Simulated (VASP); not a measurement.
Set up this calculation in VASP 6.6.1, as the native input.

```yaml
Task: single point
Functional: PBEsol
Potentials_or_basis: VASP PAW PBE potentials, release 64 (Sr_sv, Ti_sv, O)
Cutoff: 520 eV
k_mesh: 8 × 8 × 8
Occupations: gaussian, width 0.05 eV
Spin: no spin polarisation
Dipole_correction: no
Further_INCAR_settings: ALGO = Normal; EDIFF = 1e-06; NBANDS = 28
```

The structure of SrTiO3 lies in POSCAR:

```
SrTiO3
1.0
    4.0370371406      0.0000000000      0.0000000000
    0.0000000000      3.7452031304      0.0000000000
    0.0000000000      0.0000000000      3.8911201355
Sr Ti O
1 1 3
Direct
    0.0000000000      0.0000000000      0.0000000000
    0.5000000000      0.5000000000      0.5000000000
    0.0000000000      0.5000000000      0.5000000000
    0.5000000000      0.0000000000      0.5000000000
    0.5000000000      0.5000000000      0.0000000000
```

This cell differs from its parent crystal: strain +0.0375 x Voigt [1, -1, 0, 0, 0, 0].

One way to write it, as run:

INCAR

```
SYSTEM = SrTiO3
  PREC = Accurate
  ENCUT = 520
  EDIFF = 1E-6
  ISMEAR = 0
  SIGMA = 0.05
  LREAL = .False.
  LASPH = .True.
  NELM = 100
  ALGO = Normal
  ISIF = 2
  LWAVE = .False.
  LCHARG = .True.
  GGA = PS
  LELF = .True.
  LVHAR = .True.
  NBANDS = 28
```

KPOINTS

```
regular mesh
0
Gamma
  8 8 8
  0 0 0
```

Potentials or basis: VASP PAW PBE potentials, release 64 (Sr_sv, Ti_sv, O).

Run with:

```bash
$ cat potpaw_PBE.64/Sr_sv/POTCAR potpaw_PBE.64/Ti_sv/POTCAR potpaw_PBE.64/O/POTCAR > POTCAR
$ mpirun -np 1 vasp_std > vasp.out
```

Results of the run:

```
Pressure               : 2.2 GPa
Band gap on the k mesh : 1.68 eV (least direct gap 2.06 eV)
```

Caveat: the cell differs from its parent crystal (strain +0.0375 x Voigt [1, -1, 0, 0, 0, 0]); the stress differs along the axes, from -7 to 12 GPa; the PAW data sets were made with another functional, which shifts forces and pressure a little.

Run time: 89 s on 1 thread of Intel(R) Xeon(R) 6975P-C (Granite Rapids) (shared host), peak memory 0.32 GiB.
